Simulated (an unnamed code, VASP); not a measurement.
**One calculation of Li15Nb16HO48, two programs**

```
CELL_PARAMETERS angstrom
5.14800 2.97220 9.24200
-5.14800 2.97220 9.24200
0.00000 -5.94440 9.24200
ATOMIC_POSITIONS crystal
H 0.12349 0.02394 0.21947
O 0.10798 0.93796 0.29639
O 0.80198 0.11099 0.43499
O 0.93305 0.80574 0.60475
O 0.04903 0.18329 0.36841
O 0.85834 0.05404 0.18412
O 0.92332 0.31023 0.10970
O 0.17878 0.86013 0.55496
O 0.05159 0.68335 0.36120
O 0.85583 0.05305 0.68859
O 0.18097 0.85979 0.05484
O 0.68019 0.85749 0.55518
O 0.36214 0.05030 0.18860
O 0.29664 0.61285 0.43697
O 0.42956 0.80146 0.11320
O 0.30895 0.10352 0.93019
O 0.55308 0.17982 0.36094
O 0.18449 0.36408 0.05432
O 0.60326 0.43234 0.30682
O 0.68095 0.35854 0.55634
O 0.05183 0.18154 0.86158
O 0.61052 0.93148 0.80419
O 0.85733 0.55282 0.68367
O 0.67954 0.36037 0.05453
O 0.92967 0.80400 0.11026
O 0.35797 0.55071 0.18512
O 0.30172 0.10930 0.43504
O 0.05235 0.67983 0.86088
O 0.85827 0.55239 0.18370
O 0.60796 0.93054 0.30602
O 0.42893 0.30418 0.61075
O 0.92881 0.30278 0.61491
O 0.55162 0.68030 0.36220
O 0.10799 0.43014 0.80739
O 0.35805 0.55294 0.68411
O 0.80271 0.60855 0.43257
O 0.80275 0.61183 0.93081
O 0.10732 0.43069 0.30771
O 0.10552 0.93268 0.80571
O 0.79883 0.11092 0.93706
O 0.18045 0.35933 0.55556
O 0.55000 0.18282 0.86311
O 0.35725 0.05289 0.68389
O 0.42867 0.80283 0.61172
O 0.55125 0.68235 0.86231
O 0.67858 0.85808 0.05599
O 0.43000 0.30339 0.11341
O 0.30044 0.61100 0.93466
O 0.60516 0.43358 0.80564
Nb 0.99666 0.00456 0.50480
Nb 0.26256 0.72943 0.24874
Nb 0.74905 0.25069 0.25357
Nb 0.99985 0.99946 0.00366
Nb 0.75156 0.75230 0.75060
Nb 0.24916 0.24897 0.25289
Nb 0.49397 0.00355 0.00621
Nb 0.00361 0.49355 0.00550
Nb 0.99988 0.50075 0.50238
Nb 0.49838 0.99920 0.50334
Nb 0.24633 0.75055 0.75411
Nb 0.75054 0.24714 0.75486
Nb 0.24847 0.24809 0.75594
Nb 0.50042 0.49816 0.50433
Nb 0.74815 0.75044 0.25181
Nb 0.50520 0.49851 0.99375
Li 0.89049 0.89050 0.39294
Li 0.13662 0.64216 0.64658
Li 0.63602 0.14040 0.64560
Li 0.38881 0.88840 0.39606
Li 0.88956 0.39383 0.39315
Li 0.39125 0.89346 0.89054
Li 0.89058 0.39303 0.89336
Li 0.13550 0.63741 0.14146
Li 0.63736 0.13997 0.14722
Li 0.88831 0.88489 0.89650
Li 0.14055 0.14086 0.64328
Li 0.39305 0.37960 0.39869
Li 0.64130 0.64353 0.63835
Li 0.64488 0.64075 0.14080
Li 0.38946 0.39134 0.89244
```

Alike in both runs: task single point; functional PBE; k mesh 1 × 1 × 1; no spin polarisation.

```csv
,VASP,unnamed code
version,VASP 6.6.1,unnamed code
potentials or method,"VASP PAW PBE potentials, release 64 (H, O, Nb_sv, Li_sv)","scalar-relativistic, plane waves, PAW"
plane-wave cutoff (eV),650,420
occupations,"gaussian, width 0.01 eV",fixed
valence electrons in the cell,542,542
```

```csv
,VASP,unnamed code,unnamed code less VASP
gap on the k mesh at the Fermi level (eV),3.50,3.52,+0.011
least direct gap on the mesh (eV),3.50,3.52,+0.011
rms of the force components (eV/Å),0.688,0.639,-0.0484
```

How long it took:

|  | VASP | unnamed code |
| --- | --- | --- |
| wall time | not given | 5 s |
| run on | 1 core | 8 threads |
| processor | Intel Xeon 8259CL | Intel Xeon Platinum 8488C (Sapphire Rapids) |
| launch command | `mpirun -np 1 vasp_gam > vasp.out` | `dft run input.yaml --threads 8 --pin off --max-ram 18432MiB --backend cpu --events-out ev --progress --plain --runs-dir out` |

Each time is that of a single run on a host shared with other jobs, which can slow it. A time includes anything else that the run computed. The unnamed code was a development build.
